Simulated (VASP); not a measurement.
# Ta2N in VASP: single point with PBE

Aim: the single point of Ta2N with PBE.

Program: VASP 6.6.1. These are calculated values, not measurements. Logs are shortened: lines on timing, memory, paths and dates and some standing lists are left out, and cuts for length are marked.

## (1) The cell of the first run

The cell holds a slab with vacuum, 3 atoms: a = 3.090 Å, b = 3.090 Å, c = 18.344 Å, α = 90.00°, β = 90.00°, γ = 120.00°.

## (2) Single point, PBE, non-collinear spin, zero start, spin-orbit coupling

Contents of INCAR:

```
SYSTEM = Ta2N
  PREC = Accurate
  ENCUT = 520
  EDIFF = 1E-6
  ISMEAR = -1
  SIGMA = 0.05
  LREAL = .FALSE.
  LASPH = .TRUE.
  NELM = 200
  ALGO = Normal
  ISIF = 2
  LWAVE = .FALSE.
  LCHARG = .FALSE.
  LNONCOLLINEAR = .TRUE.
  MAGMOM = 0 0 0 0 0 0 0 0 0
  LORBIT = 11
  LSORBIT = .TRUE.
  GGA_COMPAT = .FALSE.
  LORBMOM = .TRUE.
  LMAXMIX = 4
  LDIPOL = .TRUE.
  IDIPOL = 3
  DIPOL = 0.5 0.5 0.500
  GGA = PE
  NBANDS = 40
  NELMDL = -8
```

Contents of KPOINTS:

```
Automatic mesh
0
G
  15 15 1
  0 0 0
```

Contents of POSCAR:

```
Ta2N
1.0
    3.0899281499      0.0000000000      0.0000000000
   -1.5449640750      2.6759562737      0.0000000000
    0.0000000000      0.0000000000     18.3439000000
N Ta
1 2
Direct
    0.0000000000      0.0000000000      0.5000000000
    0.3333333333      0.6666666667      0.5638864378
    0.6666666667      0.3333333333      0.4361135622
```

Potentials or basis: VASP PAW PBE potentials, release 64 (N, Ta_pv).

Command:

```
$ cat potpaw_PBE.64/N/POTCAR potpaw_PBE.64/Ta_pv/POTCAR > POTCAR
$ mpirun -np 1 vasp_ncl > vasp.out
```

OUTCAR:

```text
SYSTEM = Ta2N
   PREC = Accurate
   ENCUT = 520
   EDIFF = 1E-6
   ISMEAR = -1
   LREAL = .FALSE.
   LASPH = .TRUE.
   NELM = 200
   ISIF = 2
   LNONCOLLINEAR = .TRUE.
   LORBIT = 11
   LSORBIT = .TRUE.
   GGA = PE
   NELMDL = -8

 ion  position               nearest neighbor table
   1  0.000  0.000  0.500-   2 2.13   3 2.13   3 2.13   2 2.13   3 2.13   2 2.13
   2  0.333  0.667  0.564-   1 2.13   1 2.13   1 2.13   3 2.95   3 2.95   3 2.95
   3  0.667  0.333  0.436-   1 2.13   1 2.13   1 2.13   2 2.95   2 2.95   2 2.95

  LATTYP: Found a hexagonal cell.
 ALAT       =     3.0899281499
 C/A-ratio  =     5.9366752591

  Lattice vectors:

 A1 = (   3.0899281499,   0.0000000000,   0.0000000000)
 A2 = (  -1.5449640750,   2.6759562737,   0.0000000000)
 A3 = (   0.0000000000,   0.0000000000,  18.3439000000)

Analysis of symmetry for initial positions (statically):
=====================================================================
 Subroutine PRICEL returns:
 Original cell was already a primitive cell.

 Routine SETGRP: Setting up the symmetry group for a
 hexagonal supercell.

 Subroutine GETGRP returns: Found 12 space group operations
 (whereof 12 operations were pure point group operations)
 out of a pool of 24 trial point group operations.

The static configuration has the point symmetry D_3d.

Analysis of symmetry for dynamics (positions and initial velocities):
=====================================================================
 Subroutine PRICEL returns:
 Original cell was already a primitive cell.

 Routine SETGRP: Setting up the symmetry group for a
 hexagonal supercell.

 Subroutine GETGRP returns: Found 12 space group operations
 (whereof 12 operations were pure point group operations)
 out of a pool of 24 trial point group operations.

The dynamic configuration has the point symmetry D_3d.

Analysis of structural, dynamic, and magnetic symmetry:
=====================================================================
 Subroutine PRICEL returns:
 Original cell was already a primitive cell.

 Routine SETGRP: Setting up the symmetry group for a
 hexagonal supercell.

 Subroutine GETGRP returns: Found 12 space group operations
 (whereof 12 operations were pure point group operations)
 out of a pool of 24 trial point group operations.

The overall configuration has the point symmetry D_3d.

 Subroutine INISYM returns: Found 12 space group operations
 (whereof 12 operations are pure point group operations),
 and found     1 'primitive' translations

----------------------------------------------------------------------------------------

                                     Primitive cell

  volume of cell :     151.6768

  direct lattice vectors                    reciprocal lattice vectors
     3.089928150  0.000000000  0.000000000     0.323632121  0.186849092  0.000000000
    -1.544964075  2.675956274  0.000000000     0.000000000  0.373698184  0.000000000
     0.000000000  0.000000000 18.343900000     0.000000000  0.000000000  0.054514035

  length of vectors
     3.089928150  3.089928150 18.343900000     0.373698184  0.373698184  0.054514035

  position of ions in fractional coordinates (direct lattice)
     0.000000000  0.000000000  0.500000000
     0.333333333  0.666666667  0.563886438
     0.666666667  0.333333333  0.436113562

  ion indices of the primitive-cell ions
   primitive index   ion index
                 1           1
                 2           2
                 3           3

----------------------------------------------------------------------------------------

 KPOINTS: Automatic mesh

Automatic generation of k-mesh.
 Grid dimensions read from file:
 generate k-points for:   15   15    1

 Generating k-lattice:

  Cartesian coordinates                     Fractional coordinates (reciprocal lattice)
     0.021575475  0.012456606  0.000000000     0.066666667  0.000000000  0.000000000
     0.000000000  0.024913212  0.000000000     0.000000000  0.066666667  0.000000000
     0.000000000  0.000000000  0.054514035     0.000000000  0.000000000  1.000000000

  Length of vectors
     0.024913212  0.024913212  0.054514035

  Shift w.r.t. Gamma in fractional coordinates (k-lattice)
     0.000000000  0.000000000  0.000000000

 Subroutine IBZKPT returns following result:
 ===========================================

 Found     27 irreducible k-points:

 Following reciprocal coordinates:
            Coordinates               Weight
  0.000000  0.000000  0.000000      1.000000
  0.066667  0.000000  0.000000      6.000000
  0.133333  0.000000  0.000000      6.000000
  0.200000  0.000000  0.000000      6.000000
  0.266667  0.000000  0.000000      6.000000
  0.333333  0.000000  0.000000      6.000000
[... 16 lines left out ...]
  0.333333  0.200000  0.000000     12.000000
[... 39 lines left out ...]
     AMIX     =   0.40;   BMIX     =  1.00
     AMIX_MAG =   1.60;   BMIX_MAG =  1.00
  volume/ion in A,a.u.               =      50.56       341.19
  Fermi-wavevector in a.u.,A,eV,Ry     =   0.920922  1.740291 11.539076  0.848098
  Thomas-Fermi vector in A             =   2.046282
   LORBIT       =     11    0 simple, 1 ext, 2 COOP (PROOUT), +10 PAW based schemes
   GGA     = PE    functional components
   LHFCALC =     F    Hartree Fock is set to
   AEXX    =    0.0000 exact exchange contribution
   IVDW    =     0    specifies the selected vdW correction
   LEPSILON=     F    determine dielectric tensor
   LRPA    =     F    only Hartree local field effects (RPA)
  energy-cutoff  :      520.00
  volume of cell :      151.68
 maximum number of plane-waves:      8220
 NGX is ok and might be reduce to    24
   NGX = 11   NGY = 11   NGZ = 69

 number of electron      27.0000000 magnetization       0.0000000      0.0000000      0.0000000

 number of electron      26.9999997 magnetization       0.0000000     -0.0000000      0.0000000

 number of electron      26.9999997 magnetization      -0.0000000     -0.0000000     -0.0000000

 number of electron      26.9999997 magnetization      -0.0000000      0.0000000     -0.0000000

 dipolmoment           0.000000      0.000000      0.000000 electrons x Angstroem

 Free energy of the ion-electron system (eV)
  ---------------------------------------------------
  ext. energy  EPLUGINS =         0.00000000
  ---------------------------------------------------
  free energy    TOTEN  =       -32.74530936 eV

  energy without entropy =      -32.73473270  energy(sigma->0) =      -32.74002103

 E-fermi :  -1.4750     XC(G=0):  -4.5102

 val. band max:       -1.5301922466   @ k =   0.2667   0.2000   0.0000
 cond. band min:      -1.3837361937   @ k =   0.1333   0.0667   0.0000
 fundamental gap:      0.1464560529
 Fermi energy:        -1.4750284038

 k-point     1 :       0.0000    0.0000    0.0000
  band No.  band energies     occupation
      1     -41.9182      1.00000
      2     -41.9182      1.00000
      3     -41.7328      1.00000
      4     -41.7328      1.00000
      5     -34.5129      1.00000
      6     -34.5129      1.00000
[... 997 lines left out ...]
     38       3.4265      0.00000
     39       4.1647      0.00000

 [... further k-points ...]

 [bands above 39 left out]

------------------------ aborting loop because EDIFF is reached ----------------------------------------

 vacuum level on the upper side and lower side of the slab       (xc-potential included)        -0.176        -0.176

  FORCE on cell =-STRESS in cart. coord.  units (eV):
  Direction    XX          YY          ZZ          XY          YZ          ZX
  --------------------------------------------------------------------------------------
  -------------------------------------------------------------------------------------
  Total        0.2766293      0.2766293      0.1032003     -0.0000000      0.0000000     -0.0000000
  in kB        2.9220634      2.9220634      1.0901152     -0.0000000      0.0000000     -0.0000000
  external PRESSURE =       2.3114140 kB  Pullay stress =       0.0000000 kB

 VOLUME and BASIS-vectors are now :
 -----------------------------------------------------------------------------
  energy-cutoff  :      520.00
  volume of cell :      151.68
      direct lattice vectors                 reciprocal lattice vectors
     3.089928150  0.000000000  0.000000000     0.323632121  0.186849092  0.000000000
    -1.544964075  2.675956274  0.000000000     0.000000000  0.373698184  0.000000000
     0.000000000  0.000000000 18.343900000     0.000000000  0.000000000  0.054514035

 POSITION                                       TOTAL-FORCE (eV/Angst)
 -----------------------------------------------------------------------------------
      0.00000      0.00000      9.17195         0.000000      0.000000      0.000000
     -0.00000      1.78397     10.34388         0.000000     -0.000000      0.055378
      1.54496      0.89199      8.00002        -0.000000      0.000000     -0.055378
 -----------------------------------------------------------------------------------
    total drift:                                0.000000      0.000000     -0.000000

  FREE ENERGIE OF THE ION-ELECTRON SYSTEM (eV)
  ---------------------------------------------------
  free  energy   TOTEN  =       -32.7453093594 eV

  energy  without entropy=      -32.7347327030  energy(sigma->0) =      -32.74002103

 vacuum level on the upper side and lower side of the slab         3.222         3.222

 orbital moment (x)

 # of ion     p       d       tot
 ----------------------------------------
  1         0.000   0.000   0.000
  2         0.000   0.000   0.000
  3         0.000   0.000   0.000
 ----------------------------------------
            0.000   0.000   0.000

 orbital moment (y)

 # of ion     p       d       tot
 ----------------------------------------
  1         0.000   0.000   0.000
  2        -0.000   0.000   0.000
  3        -0.000   0.000   0.000
 ----------------------------------------
           -0.000   0.000   0.000

 orbital moment (z)

 # of ion     p       d       tot
 ----------------------------------------
  1         0.000   0.000   0.000
  2         0.000  -0.000  -0.000
  3         0.000   0.000   0.000
 ----------------------------------------
            0.000   0.000   0.000

 Spin-Orbit-Coupling matrix elements

 Ion:    1  E_soc:     -0.0005341
 l=   1
     0.0000000    -0.0000846    -0.0000978
    -0.0000846     0.0000000    -0.0000846
    -0.0000978    -0.0000846     0.0000000
 l=   2
     0.0000000     0.0000000     0.0000000     0.0000000     0.0000000
     0.0000000     0.0000000     0.0000000     0.0000000     0.0000000
     0.0000000     0.0000000     0.0000000     0.0000000     0.0000000
     0.0000000     0.0000000     0.0000000     0.0000000     0.0000000
     0.0000000     0.0000000     0.0000000     0.0000000     0.0000000
 l=   3
     0.0000000     0.0000000     0.0000000     0.0000000     0.0000000     0.0000000     0.0000000
     0.0000000     0.0000000     0.0000000     0.0000000     0.0000000     0.0000000     0.0000000
     0.0000000     0.0000000     0.0000000     0.0000000     0.0000000     0.0000000     0.0000000
     0.0000000     0.0000000     0.0000000     0.0000000     0.0000000     0.0000000     0.0000000
[... 29 lines left out ...]
 l=   2
     0.0000000    -0.0046224     0.0000000    -0.0046224    -0.0155704
    -0.0046224     0.0000000    -0.0167574    -0.0061049    -0.0046224
     0.0000000    -0.0167574     0.0000000    -0.0167574     0.0000000
    -0.0046224    -0.0061049    -0.0167574     0.0000000    -0.0046224
    -0.0155704    -0.0046224     0.0000000    -0.0046224     0.0000000
 l=   3
     0.0000000     0.0000000     0.0000000     0.0000000     0.0000000     0.0000000     0.0000000
     0.0000000     0.0000000     0.0000000     0.0000000     0.0000000     0.0000000     0.0000000
     0.0000000     0.0000000     0.0000000     0.0000000     0.0000000     0.0000000     0.0000000
     0.0000000     0.0000000     0.0000000     0.0000000     0.0000000     0.0000000     0.0000000
     0.0000000     0.0000000     0.0000000     0.0000000     0.0000000     0.0000000     0.0000000
     0.0000000     0.0000000     0.0000000     0.0000000     0.0000000     0.0000000     0.0000000
     0.0000000     0.0000000     0.0000000     0.0000000     0.0000000     0.0000000     0.0000000

 total charge

# of ion       s       p       d       tot
------------------------------------------
    1        1.257   2.511   0.000   3.768
    2        0.310   6.200   2.354   8.864
    3        0.310   6.200   2.354   8.864
--------------------------------------------------
tot          1.876  14.911   4.708  21.495

 magnetization (x)

# of ion       s       p       d       tot
------------------------------------------
    1        0.000   0.000   0.000   0.000
    2        0.000  -0.000   0.000   0.000
    3        0.000  -0.000   0.000   0.000
--------------------------------------------------
tot          0.000  -0.000   0.000   0.000

 magnetization (y)

# of ion       s       p       d       tot
------------------------------------------
    1       -0.000   0.000   0.000  -0.000
    2        0.000   0.000  -0.000  -0.000
    3        0.000   0.000  -0.000  -0.000
--------------------------------------------------
tot          0.000   0.000  -0.000  -0.000

 magnetization (z)

# of ion       s       p       d       tot
------------------------------------------
    1        0.000  -0.000   0.000  -0.000
    2        0.000   0.000   0.000   0.000
    3        0.000   0.000   0.000   0.000
--------------------------------------------------
tot          0.000  -0.000   0.000  -0.000
```

Run time: 13 min. Hardware: 1 thread of Intel Xeon 8259CL, shared host; peak memory 0.75 GiB.

What came out:

```yaml
Free_energy: -32.7453 eV
Largest_force: 0.055 eV/Å
Net_moment: 0.00 μB per cell
Valence_electrons_inside_the_program's_atomic_spheres: N 3.77; Ta 8.86
```

Forces in eV/Å, atoms in the order of the input:
```
N    0.000  0.000  0.000
Ta   0.000  0.000  0.055
Ta   0.000  0.000 -0.055
```

Moments on the atoms (μB; x, y, z):
```
N   0.00 0.00 0.00
Ta  0.00 0.00 0.00
Ta  0.00 0.00 0.00
```
